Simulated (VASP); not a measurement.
# SiO2 (C2) in VASP: relaxation of cell and atoms with PBEsol

Aim: the relaxation of cell and atoms of SiO2 with PBEsol.

All numbers are computed with VASP 6.6.1; they aren't measurements. Logs are shortened: lines on timing, memory, paths and dates and some standing lists are left out, and cuts for length are marked.

### Step 1. The cell of the first run

The structure is monoclinic, space group C2 (No. 5). Conventional cell: a = 8.515 Å, b = 4.917 Å, c = 5.407 Å, α = 90.00°, β = 90.00°, γ = 90.00°. Si (site symmetry 1) has 4 O at 1.60 to 1.62 Å within 2.1 Å. Si (site symmetry 2) has 4 O at 1.61 Å within 2.1 Å. O (site symmetry 1) has 2 Si at 1.60 to 1.61 Å within 2.1 Å. Within 2.1 Å of O (site symmetry 1) lie 2 Si at 1.61 Å. Within 2.1 Å of O (site symmetry 1) lie 2 Si at 1.61 to 1.62 Å.

### Step 2. Relaxation of cell and atoms, PBEsol

Contents of INCAR:

```
ALGO = Normal
EDIFF = 1E-6
EDIFFG = -0.005
ENCUT = 600
GGA = PS
IBRION = 2
ISIF = 3
ISMEAR = 0
LASPH = True
LCHARG = False
LREAL = False
LWAVE = False
NELM = 60
NSW = 100
PREC = Accurate
SIGMA = 0.02
```

Contents of KPOINTS:

```
k-points
0
Gamma
  6 6 4
```

Contents of POSCAR:

```
SiO2
1.0
    4.2573816869     -2.4585013378      0.0000000000
    4.2573816869      2.4585013378      0.0000000000
    0.0000000000      0.0000000000      5.4070000000
Si O
3 6
Direct
    0.4701000000      0.0000000000      0.1667000000
    0.5299500000      0.4700500000      0.5000000000
    0.0000000000      0.5299000000      0.8333000000
    0.2671000000      0.5861000000      0.7147000000
    0.8536000000      0.4137000000      0.6193000000
    0.5863000000      0.1464000000      0.3807000000
    0.1460000000      0.2679000000      0.0493000000
    0.4139000000      0.7329000000      0.2853000000
    0.7321000000      0.8540000000      0.9507000000
```

Potentials or basis: VASP PAW PBE potentials, release 64 (Si, O).

Command:

```bash
cat potpaw_PBE.64/Si/POTCAR potpaw_PBE.64/O/POTCAR > POTCAR
mpirun -np 1 vasp_std > vasp.out
```

OUTCAR:

```text
EDIFF = 1E-6
   EDIFFG = -0.005
   ENCUT = 600
   GGA = PS
   IBRION = 2
   ISIF = 3
   ISMEAR = 0
   LASPH = True
   LREAL = False
   NELM = 60
   NSW = 100
   PREC = Accurate

 ion  position               nearest neighbor table
   1  0.470  0.000  0.167-   8 1.60   7 1.61   6 1.61   9 1.62   2 3.06   2 3.06   3 3.06   3 3.06

   2  0.530  0.470  0.500-   5 1.61   6 1.61   4 1.61   8 1.61   1 3.06   3 3.06   1 3.06   3 3.06

   3  0.000  0.530  0.833-   4 1.60   9 1.61   5 1.61   7 1.62   2 3.06   2 3.06   1 3.06   1 3.06

   4  0.267  0.586  0.715-   3 1.60   2 1.61
   5  0.854  0.414  0.619-   2 1.61   3 1.61
   6  0.586  0.146  0.381-   2 1.61   1 1.61
   7  0.146  0.268  0.049-   1 1.61   3 1.62
   8  0.414  0.733  0.285-   1 1.60   2 1.61
   9  0.732  0.854  0.951-   3 1.61   1 1.62

  LATTYP: Found a base centered orthorhombic cell.
 ALAT       =     4.9170026756
 B/A-ratio  =     1.7316979338
 C/A-ratio  =     1.0996536623

  Lattice vectors:

 A1 = (  -4.2573816869,  -2.4585013378,   0.0000000000)
 A2 = (   4.2573816869,  -2.4585013378,   0.0000000000)
 A3 = (   0.0000000000,   0.0000000000,   5.4070000000)

Analysis of symmetry for initial positions (statically):
=====================================================================
 Subroutine PRICEL returns:
 Original cell was already a primitive cell.

 Routine SETGRP: Setting up the symmetry group for a
 base centered orthorhombic supercell.

 Subroutine GETGRP returns: Found  2 space group operations
 (whereof  2 operations were pure point group operations)
 out of a pool of  8 trial point group operations.

The static configuration has the point symmetry C_2 .

Analysis of symmetry for dynamics (positions and initial velocities):
=====================================================================
 Subroutine PRICEL returns:
 Original cell was already a primitive cell.

 Routine SETGRP: Setting up the symmetry group for a
 base centered orthorhombic supercell.

 Subroutine GETGRP returns: Found  2 space group operations
 (whereof  2 operations were pure point group operations)
 out of a pool of  8 trial point group operations.

The dynamic configuration has the point symmetry C_2 .

 Subroutine INISYM returns: Found  2 space group operations
 (whereof  2 operations are pure point group operations),
 and found     1 'primitive' translations

----------------------------------------------------------------------------------------

                                     Primitive cell

  volume of cell :     113.1877

  direct lattice vectors                    reciprocal lattice vectors
     4.257381687 -2.458501338  0.000000000     0.117443076 -0.203375932  0.000000000
     4.257381687  2.458501338  0.000000000     0.117443076  0.203375932  0.000000000
     0.000000000  0.000000000  5.407000000     0.000000000  0.000000000  0.184945441

  length of vectors
     4.916251382  4.916251382  5.407000000     0.234850262  0.234850262  0.184945441

  position of ions in fractional coordinates (direct lattice)
     0.470100000  0.000000000  0.166700000
     0.529950000  0.470050000  0.500000000
     0.000000000  0.529900000  0.833300000
     0.267100000  0.586100000  0.714700000
     0.853600000  0.413700000  0.619300000
     0.586300000  0.146400000  0.380700000
     0.146000000  0.267900000  0.049300000
     0.413900000  0.732900000  0.285300000
     0.732100000  0.854000000  0.950700000

  ion indices of the primitive-cell ions
   primitive index   ion index
                 1           1
                 2           2
                 3           3
                 4           4
                 5           5
                 6           6
                 7           7
                 8           8
                 9           9

----------------------------------------------------------------------------------------

 KPOINTS: k-points

Automatic generation of k-mesh.
 Grid dimensions read from file:
 generate k-points for:    6    6    4

 Generating k-lattice:

  Cartesian coordinates                     Fractional coordinates (reciprocal lattice)
     0.019573846 -0.033895989  0.000000000     0.166666667  0.000000000  0.000000000
     0.019573846  0.033895989  0.000000000     0.000000000  0.166666667  0.000000000
     0.000000000  0.000000000  0.046236360     0.000000000  0.000000000  0.250000000

  Length of vectors
     0.039141710  0.039141710  0.046236360

  Shift w.r.t. Gamma in fractional coordinates (k-lattice)
     0.000000000  0.000000000  0.000000000

 Subroutine IBZKPT returns following result:
 ===========================================

 Found     47 irreducible k-points:

 Following reciprocal coordinates:
            Coordinates               Weight
  0.000000  0.000000  0.000000      1.000000
  0.166667  0.000000  0.000000      4.000000
  0.333333  0.000000  0.000000      4.000000
  0.500000  0.000000  0.000000      2.000000
  0.166667  0.166667  0.000000      2.000000
  0.333333  0.166667  0.000000      4.000000
[... 16 lines left out ...]
 -0.333333 -0.166667  0.250000      4.000000
  0.500000  0.166667  0.250000      4.000000
 [... further k-points ...]
   k-points           NKPTS =     47   k-points in BZ     NKDIM =     47   number of bands    NBANDS=     29
   number of dos      NEDOS =    301   number of ions     NIONS =      9
   total plane-waves  NPLWV =  76800
   dimension x,y,z NGX =    40 NGY =   40 NGZ =   48
   dimension x,y,z NGXF=    80 NGYF=   80 NGZF=   96
   ions per type =               3   6
   NGX,Y,Z   is equivalent  to a cutoff of  13.53, 13.53, 14.76 a.u.
   NGXF,Y,Z  is equivalent  to a cutoff of  27.05, 27.05, 29.52 a.u.
 SYSTEM =  unknown system
   PREC   = accura    normal or accurate (medium, high low for compatibility)
   ISTART =      0    job   : 0-new  1-cont  2-samecut
   ICHARG =      2    charge: 1-file 2-atom 10-const
   ISPIN  =      1    spin polarized calculation?
   LNONCOLLINEAR =      F non collinear calculations
   LSORBIT =      F    spin-orbit coupling
   LASPH  =      T    aspherical Exc in radial PAW
   ENCUT  =  600.0 eV  44.10 Ry    6.64 a.u.   9.82  9.82 10.80*2*pi/ulx,y,z
   NELM   =     60;   NELMIN=  2; NELMDL= -5     # of ELM steps
   EDIFF  = 0.1E-05   stopping-criterion for ELM
   LREAL  =      F    real-space projection
   EDIFFG = -.5E-02   stopping-criterion for IOM
   NSW    =    100    number of steps for IOM
   IBRION =      2    ionic relax: 0-MD 1-quasi-New 2-CG
   NFREE  =      1    steps in history (QN), initial steepest desc. (CG)
   ISIF   =      3    stress and relaxation
   ISYM   =      2    0-nonsym 1-usesym 2-fastsym
   POTIM  = 0.5000    time-step for ionic-motion
   TEBEG  =    0.0;   TEEND  =   0.0 temperature during run
   PSTRESS=    0.0 pullay stress
   NELECT =      48.0000    total number of electrons
   NUPDOWN=      -1.0000    fix difference up-down
   EMIN   =  10.00;   EMAX   =-10.00  energy-range for DOS
   EFERMI =   0.00;   METHOD = LEGACY
   ISMEAR =     0;   SIGMA  =   0.02  broadening in eV -4-tet -1-fermi 0-gaus
   EFERMI_NEDOS =   21; number of points for ismear=-14 and -15
   IALGO  =     38    algorithm
   IMIX   =      4    mixing-type and parameters
     AMIX     =   0.40;   BMIX     =  1.00
     AMIX_MAG =   1.60;   BMIX_MAG =  1.00
  volume/ion in A,a.u.               =      12.58        84.87
  Fermi-wavevector in a.u.,A,eV,Ry     =   1.229954  2.324276 20.582706  1.512786
  Thomas-Fermi vector in A             =   2.364821
   LORBIT       =      0    0 simple, 1 ext, 2 COOP (PROOUT), +10 PAW based schemes
   GGA     = PS    functional components
   LHFCALC =     F    Hartree Fock is set to
   AEXX    =    0.0000 exact exchange contribution
   IVDW    =     0    specifies the selected vdW correction
   LEPSILON=     F    determine dielectric tensor
   LRPA    =     F    only Hartree local field effects (RPA)
 conjugate gradient relaxation of ions
 non-spin polarized calculation
 Gauss-broadening in eV      SIGMA  =   0.02
  energy-cutoff  :      600.00
  volume of cell :      113.19
 maximum number of plane-waves:      3795
   NGX = 19   NGY = 19   NGZ = 21

--------------------------------------- Ionic step        1  -------------------------------------------

 number of electron      48.0000005 magnetization

 Free energy of the ion-electron system (eV)
  ---------------------------------------------------
  ext. energy  EPLUGINS =         0.00000000
  ---------------------------------------------------
  free energy    TOTEN  =       -73.98639022 eV

  energy without entropy =      -73.98639022  energy(sigma->0) =      -73.98639022

------------------------ aborting loop because EDIFF is reached ----------------------------------------

  FORCE on cell =-STRESS in cart. coord.  units (eV):
  Direction    XX          YY          ZZ          XY          YZ          ZX
  --------------------------------------------------------------------------------------
  -------------------------------------------------------------------------------------
  Total        3.4195699      3.1158750      2.9347970      0.0000000      0.0000000      0.1620420
  in kB       48.4041576     44.1053438     41.5421761      0.0000000      0.0000000      2.2937110
  external PRESSURE =      44.6838925 kB  Pullay stress =       0.0000000 kB
[... 30 lines left out ...]
--------------------------------------- Ionic step        2  -------------------------------------------

 number of electron      47.9999999 magnetization

 E-fermi :   0.7656     XC(G=0):  -9.2126

 val. band max:        0.6399477742   @ k =  -0.3333   0.3333   0.0000
 cond. band min:       6.0881798659   @ k =   0.0000   0.0000   0.0000
 fundamental gap:      5.4482320917
 Fermi energy:         0.7655727162

 k-point     1 :       0.0000    0.0000    0.0000
  band No.  band energies     occupation
      1     -18.4476      2.00000
      2     -17.0509      2.00000
      3     -16.9485      2.00000
      4     -16.4609      2.00000
      5     -16.3366      2.00000
      6     -16.3348      2.00000
[... 838 lines left out ...]
  FREE ENERGIE OF THE ION-ELECTRON SYSTEM (eV)
  ---------------------------------------------------
  free  energy   TOTEN  =       -74.0229964660 eV

  energy  without entropy=      -74.0229964660  energy(sigma->0) =      -74.02299647

[... ionic steps 4 to 15 ...]

--------------------------------------- Ionic step       16  -------------------------------------------

 number of electron      48.0000005 magnetization

------------------------ aborting loop because EDIFF is reached ----------------------------------------
[... 81 lines left out ...]
--------------------------------------- Ionic step       18  -------------------------------------------

 number of electron      48.0000005 magnetization

 Free energy of the ion-electron system (eV)
  ---------------------------------------------------
  ext. energy  EPLUGINS =         0.00000000
  ---------------------------------------------------
  free energy    TOTEN  =       -74.02425652 eV

  energy without entropy =      -74.02425652  energy(sigma->0) =      -74.02425652

 E-fermi :   1.0215     XC(G=0):  -9.3373

 val. band max:        0.8556851054   @ k =  -0.3333   0.3333   0.0000
 cond. band min:       6.5666997752   @ k =   0.0000   0.0000   0.0000
 fundamental gap:      5.7110146698
 Fermi energy:         1.0215057063

 k-point     1 :       0.0000    0.0000    0.0000
  band No.  band energies     occupation
      1     -18.4075      2.00000
      2     -16.8992      2.00000
      3     -16.8992      2.00000
      4     -16.2602      2.00000
      5     -16.2365      2.00000
      6     -16.2363      2.00000
[... 795 lines left out ...]
  FREE ENERGIE OF THE ION-ELECTRON SYSTEM (eV)
  ---------------------------------------------------
  free  energy   TOTEN  =       -74.0242565231 eV

  energy  without entropy=      -74.0242565231  energy(sigma->0) =      -74.02425652

 reached required accuracy - stopping structural energy minimisation
```

It took 9.3 min on 1 thread of Intel Xeon 6975P-C (Granite Rapids), shared host; peak memory 0.35 GiB.

Results:

* Free energy: -74.0243 eV
* Relaxed volume: 12.83 Å³/atom
* Relaxed cell: a = 4.951 Å, b = 4.951 Å, c = 5.443 Å, α = 89.97°, β = 89.97°, γ = 59.98°
* Space group after relaxing (to 0.1 Å): P3_121 (No. 152)
* Energy gained by relaxing: 4.2 meV/atom
* Ionic steps: 18
* Pressure after relaxing: 0.0 GPa
* Largest force after relaxing: 0.004 eV/Å
* Band gap on the k mesh: 5.71 eV (least direct gap 6.02 eV)

Forces on the atoms (eV/Å):
```
Si  -0.001 -0.003  0.000
Si   0.000  0.002  0.000
Si   0.001 -0.003  0.000
O    0.000  0.003 -0.003
O    0.002 -0.001  0.000
O   -0.002 -0.001  0.000
O   -0.003  0.000  0.000
O    0.000  0.003  0.003
O    0.003  0.000  0.000
```

The path:
| step | energy change (eV) | largest force (eV/Å) | pressure (GPa) | volume (Å³) |
| --- | --- | --- | --- | --- |
| 1 | 0.0000 | 0.3483 | 4.47 | 113.19 |
| 2 | 0.0576 | 0.7401 | -5.91 | 119.03 |
| 3 | -0.0366 | 0.1841 | 0.21 | 115.37 |
| 4 | -0.0366 | 0.1770 | 0.30 | 115.33 |
| 5 | -0.0315 | 0.4196 | -0.60 | 115.83 |
| 6 | -0.0376 | 0.0335 | 0.04 | 115.47 |
| 7 | -0.0377 | 0.0392 | -0.06 | 115.53 |
| 8 | -0.0377 | 0.0392 | -0.06 | 115.53 |
| 9 | -0.0378 | 0.0194 | -0.06 | 115.53 |
| 10 | -0.0378 | 0.0110 | -0.06 | 115.53 |
| 11 | -0.0378 | 0.0107 | -0.05 | 115.53 |
| 12 | -0.0379 | 0.0056 | 0.00 | 115.50 |
| 13 | -0.0379 | 0.0059 | -0.01 | 115.50 |
| 14 | -0.0379 | 0.0090 | 0.00 | 115.49 |
| 15 | -0.0379 | 0.0075 | 0.01 | 115.49 |
| 16 | -0.0379 | 0.0061 | 0.01 | 115.50 |
| 17 | -0.0379 | 0.0059 | 0.00 | 115.50 |
| 18 | -0.0379 | 0.0044 | 0.00 | 115.49 |

Final structure:
```
Si O
1.0
     4.28794   -2.47443    0.00145
     4.28794    2.47443    0.00145
     0.00184    0.00000    5.44261
Si O
3 6
Direct
  0.46967 0.00038 0.16666
  0.53033 0.46967 0.50000
  0.99962 0.53033 0.83334
  0.26753 0.58697 0.71470
  0.85495 0.41225 0.61885
  0.58775 0.14505 0.38115
  0.14456 0.26840 0.04873
  0.41303 0.73247 0.28530
  0.73160 0.85544 0.95127
```

Caveat: the PAW data sets were made with another functional, which shifts forces and pressure a little. A k mesh can miss the band edges.
